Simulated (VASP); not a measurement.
# Ge (Imma) in VASP: single point with LDA

Aim: the single point of Ge with LDA.

Program: VASP 6.6.1. These are calculated values, not measurements. Logs are shortened: lines on timing, memory, paths and dates and some standing lists are left out, and cuts for length are marked.

### Step 1. The cell of the first run

The typed cell holds 4 atoms: a = 3.978 Å, b = 5.625 Å, c = 3.975 Å, α = 90.00°, β = 90.00°, γ = 90.00°.

### Step 2. Single point, LDA

Contents of INCAR:

```
SYSTEM = Ge
PREC = Accurate
ENCUT = 500
EDIFF = 1E-6
ISMEAR = 0
SIGMA = 0.1
LREAL = .FALSE.
LASPH = .TRUE.
NELM = 120
ALGO = Normal
ISIF = 2
LWAVE = .FALSE.
LCHARG = .FALSE.
GGA = CA
NBANDS = 36
GGA_COMPAT = .FALSE.
```

Contents of KPOINTS:

```
Automatic mesh
0
G
  10 8 10
  0 0 0
```

Contents of POSCAR:

```
Ge
1.0
    3.9776412617      0.0000000000      0.0000000000
    0.0000000000      5.6252342186      0.0000000000
    0.0000000000      0.0000000000      3.9746411175
Ge
4
Direct
    0.0000000000     -0.0000223846      0.0000000000
    0.5000000000      0.4999776154      0.5000000000
    0.0000000000      0.2500223846      0.5000000000
    0.5000000000      0.7500223846      0.0000000000
```

Potentials or basis: VASP PAW LDA potentials, release 64 (Ge_d).

Launch:

```console
$ cat potpaw_LDA.64/Ge_d/POTCAR > POTCAR
$ mpirun -np 1 vasp_std > vasp.out
```

OUTCAR:

```text
SYSTEM = Ge
   PREC = Accurate
   ENCUT = 500
   EDIFF = 1E-6
   ISMEAR = 0
   LREAL = .FALSE.
   LASPH = .TRUE.
   NELM = 120
   ISIF = 2
   GGA = CA

 ion  position               nearest neighbor table
   1  0.000  1.000  0.000-   3 2.43   3 2.43   4 2.44   4 2.44
   2  0.500  0.500  0.500-   4 2.43   4 2.43   3 2.44   3 2.44
   3  0.000  0.250  0.500-   1 2.43   1 2.43   2 2.44   2 2.44
   4  0.500  0.750  0.000-   2 2.43   2 2.43   1 2.44   1 2.44

  LATTYP: Found a simple orthorhombic cell.
 ALAT       =     3.9746411175
 B/A-ratio  =     1.0007548214
 C/A-ratio  =     1.4152810411

  Lattice vectors:

 A1 = (   0.0000000000,   0.0000000000,   3.9746411175)
 A2 = (   3.9776412617,   0.0000000000,   0.0000000000)
 A3 = (   0.0000000000,   5.6252342186,   0.0000000000)

Analysis of symmetry for initial positions (statically):
=====================================================================
 Subroutine PRICEL returns following result:

  LATTYP: Found a body centered orthorhombic cell.
 ALAT       =     3.9746411175
 B/A-ratio  =     1.0007548214
 C/A-ratio  =     1.4152810411

  Lattice vectors:

 A1 = (  -1.9888206309,  -2.8126171093,  -1.9873205588)
 A2 = (   1.9888206309,  -2.8126171093,   1.9873205588)
 A3 = (  -1.9888206309,   2.8126171093,   1.9873205588)

   2 primitive cells build up your supercell.

 Routine SETGRP: Setting up the symmetry group for a
 simple orthorhombic supercell.

 Subroutine GETGRP returns: Found  8 space group operations
 (whereof  4 operations were pure point group operations)
 out of a pool of  8 trial point group operations.

The static configuration has the point symmetry C_2v.
 The point group associated with its full space group is D_2h.

Analysis of symmetry for dynamics (positions and initial velocities):
=====================================================================
 Subroutine PRICEL returns following result:

  LATTYP: Found a body centered orthorhombic cell.
 ALAT       =     3.9746411175
 B/A-ratio  =     1.0007548214
 C/A-ratio  =     1.4152810411

  Lattice vectors:

 A1 = (  -1.9888206309,  -2.8126171093,  -1.9873205588)
 A2 = (   1.9888206309,  -2.8126171093,   1.9873205588)
 A3 = (  -1.9888206309,   2.8126171093,   1.9873205588)

   2 primitive cells build up your supercell.

 Routine SETGRP: Setting up the symmetry group for a
 simple orthorhombic supercell.

 Subroutine GETGRP returns: Found  8 space group operations
 (whereof  4 operations were pure point group operations)
 out of a pool of  8 trial point group operations.

The dynamic configuration has the point symmetry C_2v.
 The point group associated with its full space group is D_2h.

 Subroutine INISYM returns: Found  8 space group operations
 (whereof  4 operations are pure point group operations),
 and found     2 'primitive' translations

----------------------------------------------------------------------------------------

                                     Primitive cell

  volume of cell :      44.4666

  direct lattice vectors                    reciprocal lattice vectors
    -1.988820631 -2.812617109 -1.987320559    -0.251405276 -0.177770376  0.000000000
     1.988820631 -2.812617109  1.987320559     0.000000000 -0.177770376  0.251595042
    -1.988820631  2.812617109  1.987320559    -0.251405276  0.000000000  0.251595042

  length of vectors
     3.976891438  3.976891438  3.976891438     0.307907323  0.308062286  0.355674961

  position of ions in fractional coordinates (direct lattice)
     0.000022385  0.000022385  0.000000000
     0.749977615  0.249977615  0.500000000

  ion indices of the primitive-cell ions
   primitive index   ion index
                 1           1
                 2           4

----------------------------------------------------------------------------------------

 KPOINTS: Automatic mesh

Automatic generation of k-mesh.
 Grid dimensions read from file:
 generate k-points for:   10    8   10

 Generating k-lattice:

  Cartesian coordinates                     Fractional coordinates (reciprocal lattice)
     0.025140528  0.000000000  0.000000000     0.100000000  0.000000000  0.000000000
     0.000000000  0.022221297  0.000000000     0.000000000  0.125000000  0.000000000
     0.000000000  0.000000000  0.025159504     0.000000000  0.000000000  0.100000000

  Length of vectors
     0.025140528  0.022221297  0.025159504

  Shift w.r.t. Gamma in fractional coordinates (k-lattice)
     0.000000000  0.000000000  0.000000000

 Subroutine IBZKPT returns following result:
 ===========================================

 Found    180 irreducible k-points:

 Following reciprocal coordinates:
            Coordinates               Weight
  0.000000  0.000000  0.000000      1.000000
  0.100000  0.000000  0.000000      2.000000
  0.200000  0.000000  0.000000      2.000000
  0.300000  0.000000  0.000000      2.000000
  0.400000  0.000000  0.000000      2.000000
  0.500000  0.000000  0.000000      1.000000
[... 16 lines left out ...]
  0.400000  0.375000  0.000000      4.000000
  0.500000  0.375000  0.000000      2.000000
 [... further k-points ...]
   k-points           NKPTS =    180   k-points in BZ     NKDIM =    180   number of bands    NBANDS=     36
   number of dos      NEDOS =    301   number of ions     NIONS =      4
   total plane-waves  NPLWV =  37800
   dimension x,y,z NGX =    30 NGY =   42 NGZ =   30
   dimension x,y,z NGXF=    60 NGYF=   84 NGZF=   60
   ions per type =               4
   NGX,Y,Z   is equivalent  to a cutoff of  12.54, 12.41, 12.55 a.u.
   NGXF,Y,Z  is equivalent  to a cutoff of  25.08, 24.83, 25.10 a.u.
 SYSTEM =  Ge
   PREC   = accura    normal or accurate (medium, high low for compatibility)
   ISTART =      0    job   : 0-new  1-cont  2-samecut
   ICHARG =      2    charge: 1-file 2-atom 10-const
   ISPIN  =      1    spin polarized calculation?
   LNONCOLLINEAR =      F non collinear calculations
   LSORBIT =      F    spin-orbit coupling
   LASPH  =      T    aspherical Exc in radial PAW
   ENCUT  =  500.0 eV  36.75 Ry    6.06 a.u.   7.25 10.26  7.25*2*pi/ulx,y,z
   NELM   =    120;   NELMIN=  2; NELMDL= -5     # of ELM steps
   EDIFF  = 0.1E-05   stopping-criterion for ELM
   LREAL  =      F    real-space projection
   EDIFFG = 0.1E-04   stopping-criterion for IOM
   NSW    =      0    number of steps for IOM
   IBRION =     -1    ionic relax: 0-MD 1-quasi-New 2-CG
   NFREE  =      0    steps in history (QN), initial steepest desc. (CG)
   ISIF   =      2    stress and relaxation
   ISYM   =      2    0-nonsym 1-usesym 2-fastsym
   POTIM  = 0.5000    time-step for ionic-motion
   TEBEG  =    0.0;   TEEND  =   0.0 temperature during run
   PSTRESS=    0.0 pullay stress
   NELECT =      56.0000    total number of electrons
   NUPDOWN=      -1.0000    fix difference up-down
   EMIN   =  10.00;   EMAX   =-10.00  energy-range for DOS
   EFERMI =   0.00;   METHOD = LEGACY
   ISMEAR =     0;   SIGMA  =   0.10  broadening in eV -4-tet -1-fermi 0-gaus
   EFERMI_NEDOS =   21; number of points for ismear=-14 and -15
   IALGO  =     38    algorithm
   IMIX   =      4    mixing-type and parameters
     AMIX     =   0.40;   BMIX     =  1.00
     AMIX_MAG =   1.60;   BMIX_MAG =  1.00
  volume/ion in A,a.u.               =      22.23       150.04
  Fermi-wavevector in a.u.,A,eV,Ry     =   1.403189  2.651642 26.789041  1.968939
  Thomas-Fermi vector in A             =   2.525876
   LORBIT       =      0    0 simple, 1 ext, 2 COOP (PROOUT), +10 PAW based schemes
   GGA     = CA    functional components
   LHFCALC =     F    Hartree Fock is set to
   AEXX    =    0.0000 exact exchange contribution
   IVDW    =     0    specifies the selected vdW correction
   LEPSILON=     F    determine dielectric tensor
   LRPA    =     F    only Hartree local field effects (RPA)
 non-spin polarized calculation
 Gauss-broadening in eV      SIGMA  =   0.10
  energy-cutoff  :      500.00
  volume of cell :       88.93
 maximum number of plane-waves:      2316
 NGX is ok and might be reduce to    30

 number of electron      55.9999956 magnetization

 Free energy of the ion-electron system (eV)
  ---------------------------------------------------
  ext. energy  EPLUGINS =         0.00000000
  ---------------------------------------------------
  free energy    TOTEN  =       -20.78171845 eV

  energy without entropy =      -20.78121054  energy(sigma->0) =      -20.78146449

 E-fermi :   4.9424     XC(G=0): -10.3743

 val. band max:        4.9219605717   @ k =   0.0000   0.0000   0.0000
 cond. band min:       5.0187628776   @ k =   0.0000   0.5000   0.5000
 fundamental gap:      0.0968023059
 Fermi energy:         4.9424415983

 k-point     1 :       0.0000    0.0000    0.0000
  band No.  band energies     occupation
      1     -20.1019      2.00000
      2     -20.1014      2.00000
      3     -20.0666      2.00000
      4     -20.0658      2.00000
      5     -20.0658      2.00000
      6     -20.0281      2.00000
[... 28 lines left out ...]
     35      11.1535      0.00000
     36      14.4912      0.00000

 k-point     2 :       0.1000    0.0000    0.0000
  band No.  band energies     occupation
      1     -20.1072      2.00000
      2     -20.1021      2.00000
      3     -20.0720      2.00000
      4     -20.0679      2.00000
      5     -20.0658      2.00000
      6     -20.0236      2.00000
[... 28 lines left out ...]
     35      11.6096      0.00000
     36      13.6575      0.00000

 k-point     3 :       0.2000    0.0000    0.0000
  band No.  band energies     occupation
      1     -20.1164      2.00000
      2     -20.1027      2.00000
      3     -20.0819      2.00000
      4     -20.0741      2.00000
      5     -20.0629      2.00000
      6     -20.0138      2.00000
[... 28 lines left out ...]
     35      12.6796      0.00000
     36      12.7828      0.00000
[... 742 lines left out ...]
 k-point    23 :       0.4000    0.3750    0.0000
  band No.  band energies     occupation
      1     -20.1025      2.00000
      2     -20.0942      2.00000
      3     -20.0914      2.00000
      4     -20.0903      2.00000
      5     -20.0494      2.00000
      6     -20.0351      2.00000
[... 28 lines left out ...]
     35      12.0147      0.00000
     36      12.2597      0.00000

 k-point    24 :       0.5000    0.3750    0.0000
  band No.  band energies     occupation
      1     -20.0949      2.00000
      2     -20.0949      2.00000
      3     -20.0935      2.00000
      4     -20.0935      2.00000
      5     -20.0425      2.00000
      6     -20.0425      2.00000
[... 28 lines left out ...]
     35      12.1296      0.00000
     36      12.1296      0.00000

 [... further k-points ...]

------------------------ aborting loop because EDIFF is reached ----------------------------------------

  FORCE on cell =-STRESS in cart. coord.  units (eV):
  Direction    XX          YY          ZZ          XY          YZ          ZX
  --------------------------------------------------------------------------------------
  -------------------------------------------------------------------------------------
  Total       -0.0040326     -0.0110816      0.0589831      0.0000000      0.0000000      0.0000000
  in kB       -0.0726493     -0.1996398      1.0626108      0.0000000      0.0000000      0.0000000
  external PRESSURE =       0.2634406 kB  Pullay stress =       0.0000000 kB

 VOLUME and BASIS-vectors are now :
 -----------------------------------------------------------------------------
  energy-cutoff  :      500.00
  volume of cell :       88.93
      direct lattice vectors                 reciprocal lattice vectors
     3.977641262  0.000000000  0.000000000     0.251405276  0.000000000  0.000000000
     0.000000000  5.625234219  0.000000000     0.000000000  0.177770376  0.000000000
     0.000000000  0.000000000  3.974641118     0.000000000  0.000000000  0.251595042

 POSITION                                       TOTAL-FORCE (eV/Angst)
 -----------------------------------------------------------------------------------
      0.00000      5.62511      0.00000        -0.000000     -0.003842     -0.000000
      1.98882      2.81249      1.98732         0.000000     -0.003842     -0.000000
      0.00000      1.40643      1.98732        -0.000000      0.003842      0.000000
      1.98882      4.21905      0.00000         0.000000      0.003842      0.000000
 -----------------------------------------------------------------------------------
    total drift:                                0.000000      0.000000     -0.000000

  FREE ENERGIE OF THE ION-ELECTRON SYSTEM (eV)
  ---------------------------------------------------
  free  energy   TOTEN  =       -20.7817184450 eV

  energy  without entropy=      -20.7812105447  energy(sigma->0) =      -20.78146449
```

Wall time 7.1 min (1 thread of Oxide Virtual Turin-like, shared host); peak memory 0.41 GiB.

What came out:

| Quantity | Value |
| --- | --- |
| Free energy | -20.7817 eV |
| Pressure | 0.0 GPa |
| Largest force | 0.004 eV/Å |
| Band gap on the k mesh | 0.02 eV |

Forces on the atoms (eV/Å):
```
Ge   0.000 -0.004  0.000
Ge   0.000 -0.004  0.000
Ge   0.000  0.004  0.000
Ge   0.000  0.004  0.000
```

Caveat: the smearing spreads over this small gap. A k mesh can miss the band edges.

The gap in the log of VASP goes by the Fermi energy; the results here count the filled bands.